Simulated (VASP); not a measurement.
# HCl (I4mm) in VASP: further runs

The runs below take HCl through single point, with PBE+D3(BJ).

All numbers are computed with VASP 6.6.1; they aren't measurements. Logs are shortened: lines on timing, memory, paths and dates and some standing lists are left out, and cuts for length are marked.

**1. The cell of the first run**

Symmetry: I4mm, No. 107, tetragonal system. Conventional cell: a = 3.871 Å, b = 3.871 Å, c = 5.475 Å, α = 90.00°, β = 90.00°, γ = 90.00°. H (site symmetry 4mm) has 6 Cl at 2.71 to 2.76 Å within 3.6 Å. Cl (site symmetry 4mm) has 6 H at 2.71 to 2.76 Å within 3.6 Å.

**2. Single point, PBE+D3(BJ) (all H atoms moved +0.025 Å, as atom 1 along Cartesian [0 0 1])**

INCAR

```
PREC     = Accurate       # precision mode
ENCUT    = 520            # plane-wave cutoff, eV
EDIFF    = 1E-6           # SCF threshold, eV
ISMEAR   = 0              # smearing method
SIGMA    = 0.15           # smearing width, eV
LREAL    = False          # projectors in reciprocal space
LASPH    = True           # aspherical terms in the spheres
NELM     = 100            # most SCF steps
ALGO     = Fast           # electronic algorithm
ISIF     = 2              # what is computed and relaxed
LWAVE    = False          # write WAVECAR
LCHARG   = False          # write CHGCAR
GGA      = PE             # functional
IVDW     = 12             # dispersion correction
NBANDS   = 11             # bands
```

KPOINTS

```
Automatic mesh
0
Gamma
  16 16 16
```

POSCAR

```
HCl
1.0
    0.0000000000      2.7375000000      2.7375000000
    2.7375000000      0.0000000000      2.7375000000
    2.7375000000      2.7375000000      0.0000000000
H Cl
1 1
Direct
    0.0045662100      0.0045662100     -0.0045662100
    0.5000000000      0.5000000000      0.5000000000
```

Potentials or basis: VASP PAW PBE potentials, release 64 (H, Cl).

Launch:

```console
> cat potpaw_PBE.64/H/POTCAR potpaw_PBE.64/Cl/POTCAR > POTCAR
> mpirun -np 1 vasp_std > vasp.out
```

OUTCAR:

```text
PREC = Accurate
   ENCUT = 520
   EDIFF = 1E-6
   ISMEAR = 0
   LREAL = False
   LASPH = True
   NELM = 100
   ISIF = 2
   GGA = PE
   IVDW = 12
 IVDW          = 12

 ion  position               nearest neighbor table
   1  0.005  0.005  0.995-
   2  0.500  0.500  0.500-

  LATTYP: Found a face centered cubic cell.
 ALAT       =     5.4750000000

  Lattice vectors:

 A1 = (   0.0000000000,   2.7375000000,   2.7375000000)
 A2 = (   2.7375000000,   0.0000000000,   2.7375000000)
 A3 = (   2.7375000000,   2.7375000000,   0.0000000000)

Analysis of symmetry for initial positions (statically):
=====================================================================
 Subroutine PRICEL returns:
 Original cell was already a primitive cell.

 Routine SETGRP: Setting up the symmetry group for a
 face centered cubic supercell.

 Subroutine GETGRP returns: Found  8 space group operations
 (whereof  8 operations were pure point group operations)
 out of a pool of 48 trial point group operations.

The static configuration has the point symmetry C_4v.

Analysis of symmetry for dynamics (positions and initial velocities):
=====================================================================
 Subroutine PRICEL returns:
 Original cell was already a primitive cell.

 Routine SETGRP: Setting up the symmetry group for a
 face centered cubic supercell.

 Subroutine GETGRP returns: Found  8 space group operations
 (whereof  8 operations were pure point group operations)
 out of a pool of 48 trial point group operations.

The dynamic configuration has the point symmetry C_4v.

 Subroutine INISYM returns: Found  8 space group operations
 (whereof  8 operations are pure point group operations),
 and found     1 'primitive' translations

----------------------------------------------------------------------------------------

                                     Primitive cell

  volume of cell :      41.0291

  direct lattice vectors                    reciprocal lattice vectors
     0.000000000  2.737500000  2.737500000    -0.182648402  0.182648402  0.182648402
     2.737500000  0.000000000  2.737500000     0.182648402 -0.182648402  0.182648402
     2.737500000  2.737500000  0.000000000     0.182648402  0.182648402 -0.182648402

  length of vectors
     3.871409627  3.871409627  3.871409627     0.316356312  0.316356312  0.316356312

  position of ions in fractional coordinates (direct lattice)
     0.004566210  0.004566210  0.995433790
     0.500000000  0.500000000  0.500000000

  ion indices of the primitive-cell ions
   primitive index   ion index
                 1           1
                 2           2

[... 83 lines left out ...]
   NUPDOWN=      -1.0000    fix difference up-down
   EMIN   =  10.00;   EMAX   =-10.00  energy-range for DOS
   EFERMI =   0.00;   METHOD = LEGACY
   ISMEAR =     0;   SIGMA  =   0.15  broadening in eV -4-tet -1-fermi 0-gaus
   EFERMI_NEDOS =   21; number of points for ismear=-14 and -15
   IALGO  =     68    algorithm
   IMIX   =      4    mixing-type and parameters
     AMIX     =   0.40;   BMIX     =  1.00
     AMIX_MAG =   1.60;   BMIX_MAG =  1.00
  volume/ion in A,a.u.               =      20.51       138.44
  Fermi-wavevector in a.u.,A,eV,Ry     =   0.949308  1.793933 12.261388  0.901187
  Thomas-Fermi vector in A             =   2.077579
   LORBIT       =      0    0 simple, 1 ext, 2 COOP (PROOUT), +10 PAW based schemes
   GGA     = PE    functional components
   LHFCALC =     F    Hartree Fock is set to
   AEXX    =    0.0000 exact exchange contribution
   IVDW    =    12    specifies the selected vdW correction
   LEPSILON=     F    determine dielectric tensor
   LRPA    =     F    only Hartree local field effects (RPA)
 non-spin polarized calculation
 RMM-DIIS sequential band-by-band and
 Gauss-broadening in eV      SIGMA  =   0.15
  energy-cutoff  :      520.00
  volume of cell :       41.03
 maximum number of plane-waves:      1124
 NGX is ok and might be reduce to    30
   NGX = 15   NGY = 15   NGZ = 15

 number of electron       8.0000001 magnetization

 Free energy of the ion-electron system (eV)
  ---------------------------------------------------
  ext. energy  EPLUGINS =         0.00000000
  ---------------------------------------------------
  free energy    TOTEN  =        -2.87174687 eV

  energy without entropy =       -2.86832470  energy(sigma->0) =       -2.87003578

 E-fermi :  -2.1693     XC(G=0):  -7.5969

 val. band max:       -2.2323269261   @ k =   0.0000   0.4375   0.4375
 cond. band min:      -2.1692523929   @ k =   0.5000   0.4375   0.0000
 fundamental gap:      0.0630745331
 Fermi energy:        -2.1692810206

 k-point     1 :       0.0000    0.0000    0.0000
  band No.  band energies     occupation
      1     -15.3425      2.00000
      2      -2.4357      1.98798
      3      -2.3063      1.80369
      4      -2.3063      1.80369
      5      -2.2996      1.78089
      6       9.2862      0.00000
      7      10.4611      0.00000
      8      10.4611      0.00000
      9      10.4625      0.00000
     10      12.7566      0.00000
     11      12.7594      0.00000
[... 309 lines left out ...]
 k-point    24 :       0.5000    0.0625    0.0000
  band No.  band energies     occupation
      1     -14.9715      2.00000
      2      -5.1676      2.00000
      3      -2.5361      1.99946
      4      -2.4993      1.99814
      5      -0.0904      0.00000
      6       6.0314      0.00000
      7       9.0750      0.00000
      8       9.1695      0.00000
      9      12.1978      0.00000
     10      14.6677      0.00000
     11      14.7942      0.00000

 [... further k-points ...]

------------------------ aborting loop because EDIFF is reached ----------------------------------------

 Edisp (eV)   -0.20431

 E8    (eV) :    -0.0610

  FORCE on cell =-STRESS in cart. coord.  units (eV):
  Direction    XX          YY          ZZ          XY          YZ          ZX
  --------------------------------------------------------------------------------------
  -------------------------------------------------------------------------------------
  Total      -2.51095    -2.51095    -2.52044     0.00000     0.00000     0.00000
  in kB     -98.05208   -98.05208   -98.42242     0.00000     0.00000     0.00000
  external pressure =      -98.18 kB  Pullay stress =        0.00 kB

 VOLUME and BASIS-vectors are now :
 -----------------------------------------------------------------------------
  energy-cutoff  :      520.00
  volume of cell :       41.03
      direct lattice vectors                 reciprocal lattice vectors
     0.000000000  2.737500000  2.737500000    -0.182648402  0.182648402  0.182648402
     2.737500000  0.000000000  2.737500000     0.182648402 -0.182648402  0.182648402
     2.737500000  2.737500000  0.000000000     0.182648402  0.182648402 -0.182648402

 POSITION                                       TOTAL-FORCE (eV/Angst)
 -----------------------------------------------------------------------------------
      2.73750      2.73750      0.02500         0.000000      0.000000      0.093617
      2.73750      2.73750      2.73750         0.000000      0.000000     -0.093617
 -----------------------------------------------------------------------------------
    total drift:                                0.000000      0.000000     -0.000006

  FREE ENERGIE OF THE ION-ELECTRON SYSTEM (eV)
  ---------------------------------------------------
  free  energy   TOTEN  =        -3.0760546762 eV

  energy  without entropy=       -3.0726325086  energy(sigma->0) =       -3.07434359
```

OSZICAR:

```text
N       E                     dE             d eps       ncg     rms          rms(c)
DAV:   1     0.293834224627E+02    0.29383E+02   -0.31220E+03  7742   0.562E+02
DAV:   2    -0.117552661768E+01   -0.30559E+02   -0.29079E+02  9214   0.102E+02
DAV:   3    -0.329185283354E+01   -0.21163E+01   -0.21056E+01  9556   0.296E+01
DAV:   4    -0.330693027894E+01   -0.15077E-01   -0.15076E-01  9293   0.296E+00
DAV:   5    -0.330708593004E+01   -0.15565E-03   -0.15565E-03 10010   0.291E-01    0.360E+00
RMM:   6    -0.289406519140E+01    0.41302E+00   -0.24487E-01  7789   0.231E+00    0.133E+00
RMM:   7    -0.287655621131E+01    0.17509E-01   -0.16148E-02  8689   0.722E-01    0.748E-01
RMM:   8    -0.287207489250E+01    0.44813E-02   -0.19970E-02  8737   0.884E-01    0.285E-01
RMM:   9    -0.287185035477E+01    0.22454E-03   -0.77357E-04 10140   0.207E-01    0.239E-01
RMM:  10    -0.287185223313E+01   -0.18784E-05   -0.22542E-04  9498   0.959E-02    0.112E-01
RMM:  11    -0.287176314807E+01    0.89085E-04   -0.75133E-05  8763   0.637E-02    0.626E-02
RMM:  12    -0.287175950068E+01    0.36474E-05   -0.75701E-06  9877   0.204E-02    0.494E-02
RMM:  13    -0.287174689808E+01    0.12603E-04   -0.18731E-05  9615   0.241E-02    0.501E-03
RMM:  14    -0.287174686582E+01    0.32263E-07   -0.31723E-06  9425   0.115E-02
   1 F= -.30760547E+01 E0= -.30743436E+01  d E =-.342217E-02
```

Wall time 71 s (1 thread of Intel Xeon 6975P-C (Granite Rapids), shared host); peak memory 0.28 GiB.

What came out:

```yaml
Free_energy: -3.0761 eV
Pressure: -9.8 GPa
Largest_force: 0.094 eV/Å
Band_gap_on_the_k_mesh: zero (bands 4 and 5 overlap by 0.11 eV)
Dispersion_energy_per_atom: -0.102 eV
```

Forces in eV/Å, atoms in the order of the input:
```
H    0.000  0.000  0.094
Cl   0.000  0.000 -0.094
```

Caveat: the cell differs from its parent crystal (all H atoms moved +0.025 Å, as atom 1 along Cartesian [0 0 1]); the cell stands under tension.

**3. Single point, PBE+D3(BJ) (all H atoms moved +0.062 Å, as atom 1 along Cartesian [0 0 1])**

INCAR

```
  PREC = Accurate
  ENCUT = 520
  EDIFF = 1E-6
  ISMEAR = 0
  SIGMA = 0.15
  LREAL = F
  LASPH = T
  NELM = 100
  ALGO = Fast
  ISIF = 2
  LWAVE = F
  LCHARG = F
  GGA = PE
  IVDW = 12
  NBANDS = 11
```

KPOINTS is that of step 2.

Changes to POSCAR since step 2:

```diff
@@ -8,3 +8,3 @@
 Direct
-    0.0045662100      0.0045662100     -0.0045662100
+    0.0114155251      0.0114155251     -0.0114155251
     0.5000000000      0.5000000000      0.5000000000
```

Potentials or basis: VASP PAW PBE potentials, release 64 (H, Cl).

Launch:

```console
> cat potpaw_PBE.64/H/POTCAR potpaw_PBE.64/Cl/POTCAR > POTCAR
> mpirun -np 1 vasp_std > vasp.out
```

Run time: 71 s. Hardware: 1 thread of Intel Xeon 6975P-C (Granite Rapids), shared host; peak memory 0.27 GiB.

Results (log left out):

```
Free energy                : -3.0822 eV
Pressure                   : -9.8 GPa
Largest force              : 0.234 eV/Å
Band gap on the k mesh     : zero (bands 4 and 5 overlap by 0.09 eV)
Dispersion energy per atom : -0.102 eV
```

Forces in eV/Å, atoms in the order of the input:
```
H    0.000  0.000  0.234
Cl   0.000  0.000 -0.234
```

Stress tensor (GPa, compression positive):
```
-9.75  0.00  0.00
 0.00 -9.75  0.00
 0.00  0.00 -9.98
```

Levels at points of the mesh, in eV from the Fermi level:
```csv
k point,band 2,band 3,band 4,band 5,band 6,band 7
"(0.00, 0.00, 0.00)",-0.30,-0.14,-0.14,-0.10,11.45,12.62
"(0.50, 0.00, 0.00)",-3.04,-0.32,-0.31,2.14,8.08,11.25
"(0.50, 0.50, 0.00)",-1.84,-0.76,-0.76,-0.23,9.58,12.20
"(0.00, 0.50, 0.50)",-1.82,-0.79,-0.76,-0.22,9.57,12.21
```

Caveat: the cell differs from its parent crystal (all H atoms moved +0.062 Å, as atom 1 along Cartesian [0 0 1]); the cell stands under tension.

**4. Single point, PBE+D3(BJ) (all H atoms moved +0.087 Å, as atom 1 along Cartesian [0 0 1])**

INCAR

```
SYSTEM = HCl
PREC = Accurate
ENCUT = 520
EDIFF = 1E-6
ISMEAR = 0
SIGMA = 0.15
LREAL = .FALSE.
LASPH = .TRUE.
NELM = 100
ALGO = Fast
ISIF = 2
LWAVE = .FALSE.
LCHARG = .FALSE.
GGA = PE
IVDW = 12
NBANDS = 11
```

KPOINTS

```
Automatic mesh
0
G
  16 16 16
  0 0 0
```

Changes to POSCAR since step 3:

```diff
@@ -8,3 +8,3 @@
 Direct
-    0.0114155251      0.0114155251     -0.0114155251
+    0.0159817352      0.0159817352     -0.0159817352
     0.5000000000      0.5000000000      0.5000000000
```

Potentials or basis: VASP PAW PBE potentials, release 64 (H, Cl).

Launch:

```console
> cat potpaw_PBE.64/H/POTCAR potpaw_PBE.64/Cl/POTCAR > POTCAR
> mpirun -np 1 vasp_std > vasp.out
```

OUTCAR:

```text
SYSTEM = HCl
   PREC = Accurate
   ENCUT = 520
   EDIFF = 1E-6
   ISMEAR = 0
   LREAL = .FALSE.
   LASPH = .TRUE.
   NELM = 100
   ISIF = 2
   GGA = PE
   IVDW = 12
 IVDW          = 12

 ion  position               nearest neighbor table
   1  0.016  0.016  0.984-
   2  0.500  0.500  0.500-

  LATTYP: Found a face centered cubic cell.
 ALAT       =     5.4750000000

  Lattice vectors:

 A1 = (   0.0000000000,   2.7375000000,   2.7375000000)
 A2 = (   2.7375000000,   0.0000000000,   2.7375000000)
 A3 = (   2.7375000000,   2.7375000000,   0.0000000000)

Analysis of symmetry for initial positions (statically):
=====================================================================
 Subroutine PRICEL returns:
 Original cell was already a primitive cell.

 Routine SETGRP: Setting up the symmetry group for a
 face centered cubic supercell.

 Subroutine GETGRP returns: Found  8 space group operations
 (whereof  8 operations were pure point group operations)
 out of a pool of 48 trial point group operations.

The static configuration has the point symmetry C_4v.

Analysis of symmetry for dynamics (positions and initial velocities):
=====================================================================
 Subroutine PRICEL returns:
 Original cell was already a primitive cell.

 Routine SETGRP: Setting up the symmetry group for a
 face centered cubic supercell.

 Subroutine GETGRP returns: Found  8 space group operations
 (whereof  8 operations were pure point group operations)
 out of a pool of 48 trial point group operations.

The dynamic configuration has the point symmetry C_4v.

 Subroutine INISYM returns: Found  8 space group operations
 (whereof  8 operations are pure point group operations),
 and found     1 'primitive' translations

----------------------------------------------------------------------------------------

                                     Primitive cell

  volume of cell :      41.0291
[... 117 lines left out ...]
   IVDW    =    12    specifies the selected vdW correction
   LEPSILON=     F    determine dielectric tensor
   LRPA    =     F    only Hartree local field effects (RPA)
 non-spin polarized calculation
 RMM-DIIS sequential band-by-band and
 Gauss-broadening in eV      SIGMA  =   0.15
  energy-cutoff  :      520.00
  volume of cell :       41.03
 maximum number of plane-waves:      1124
 NGX is ok and might be reduce to    30
   NGX = 15   NGY = 15   NGZ = 15

 number of electron       8.0000001 magnetization

 Free energy of the ion-electron system (eV)
  ---------------------------------------------------
  ext. energy  EPLUGINS =         0.00000000
  ---------------------------------------------------
  free energy    TOTEN  =        -2.88495950 eV

  energy without entropy =       -2.88196995  energy(sigma->0) =       -2.88346473

 E-fermi :  -2.1612     XC(G=0):  -7.5943

 val. band max:       -2.1877609007   @ k =   0.0000   0.4375   0.4375
 cond. band min:      -2.1386774298   @ k =   0.5000   0.4375   0.0000
 fundamental gap:      0.0490834710
 Fermi energy:        -2.1612013814

 k-point     1 :       0.0000    0.0000    0.0000
  band No.  band energies     occupation
      1     -15.3428      2.00000
      2      -2.4898      1.99805
      3      -2.3029      1.81844
      4      -2.3029      1.81844
      5      -2.2450      1.57067
      6       9.2744      0.00000
      7      10.4504      0.00000
      8      10.4504      0.00000
      9      10.4677      0.00000
     10      12.7305      0.00000
     11      12.7632      0.00000
[... 309 lines left out ...]
 k-point    24 :       0.5000    0.0625    0.0000
  band No.  band energies     occupation
      1     -14.9716      2.00000
      2      -5.1684      2.00000
      3      -2.5403      1.99965
      4      -2.4964      1.99842
      5      -0.0846      0.00000
      6       6.0368      0.00000
      7       9.0799      0.00000
      8       9.1735      0.00000
      9      12.2015      0.00000
     10      14.6644      0.00000
     11      14.7944      0.00000

 [... further k-points ...]

------------------------ aborting loop because EDIFF is reached ----------------------------------------

 Edisp (eV)   -0.20426

 E8    (eV) :    -0.0610

  FORCE on cell =-STRESS in cart. coord.  units (eV):
  Direction    XX          YY          ZZ          XY          YZ          ZX
  --------------------------------------------------------------------------------------
  -------------------------------------------------------------------------------------
  Total      -2.47840    -2.47840    -2.59365     0.00000     0.00000     0.00000
  in kB     -96.78084   -96.78084  -101.28124     0.00000     0.00000     0.00000
  external pressure =      -98.28 kB  Pullay stress =        0.00 kB

 VOLUME and BASIS-vectors are now :
 -----------------------------------------------------------------------------
  energy-cutoff  :      520.00
  volume of cell :       41.03
      direct lattice vectors                 reciprocal lattice vectors
     0.000000000  2.737500000  2.737500000    -0.182648402  0.182648402  0.182648402
     2.737500000  0.000000000  2.737500000     0.182648402 -0.182648402  0.182648402
     2.737500000  2.737500000  0.000000000     0.182648402  0.182648402 -0.182648402

 POSITION                                       TOTAL-FORCE (eV/Angst)
 -----------------------------------------------------------------------------------
      2.73750      2.73750      0.08750         0.000000      0.000000      0.328031
      2.73750      2.73750      2.73750         0.000000      0.000000     -0.328031
 -----------------------------------------------------------------------------------
    total drift:                                0.000000      0.000000     -0.000127

  FREE ENERGIE OF THE ION-ELECTRON SYSTEM (eV)
  ---------------------------------------------------
  free  energy   TOTEN  =        -3.0892226187 eV

  energy  without entropy=       -3.0862330697  energy(sigma->0) =       -3.08772784
```

stdout:

```text
POSCAR found type information on POSCAR H Cl
 POSCAR found :  2 types and       2 ions
 scaLAPACK will be used
 LDA part: xc-table for (Slater+PW92), standard interpolation
 POSCAR, INCAR and KPOINTS ok, starting setup
 FFT: planning ... GRIDC
 FFT: planning ... GRID_SOFT
 FFT: planning ... GRID
 WAVECAR not read
 entering main loop
```

It took 70 s on 1 thread of Intel Xeon 6975P-C (Granite Rapids), shared host; peak memory 0.27 GiB.

Results:

```yaml
Free_energy: -3.0892 eV
Pressure: -9.8 GPa
Largest_force: 0.328 eV/Å
Band_gap_on_the_k_mesh: zero (bands 4 and 5 overlap by 0.07 eV)
Dispersion_energy_per_atom: -0.102 eV
```

Forces in eV/Å, atoms in the order of the input:
```
H    0.000  0.000  0.328
Cl   0.000  0.000 -0.328
```

Caveat: the cell differs from its parent crystal (all H atoms moved +0.087 Å, as atom 1 along Cartesian [0 0 1]); the cell stands under tension.

**5. The runs side by side**

```csv
cell,gap on the mesh (eV),pressure (GPa),largest force (eV/Å)
"as given, atomic positions A",none,-9.8,0.09
"as given, atomic positions B",none,-9.8,0.23
"as given, atomic positions C",none,-9.8,0.33
```

Alike in all rows: task single point; level PBE+D3(BJ); potentials or basis VASP PAW PBE potentials, release 64 (H, Cl); no spin polarisation; k mesh 16 × 16 × 16; cutoff (eV) 520; smearing gaussian 0.15 eV.

Caveats: the cell stands under tension.

Absolute energies hang on the potentials; compare differences alone.
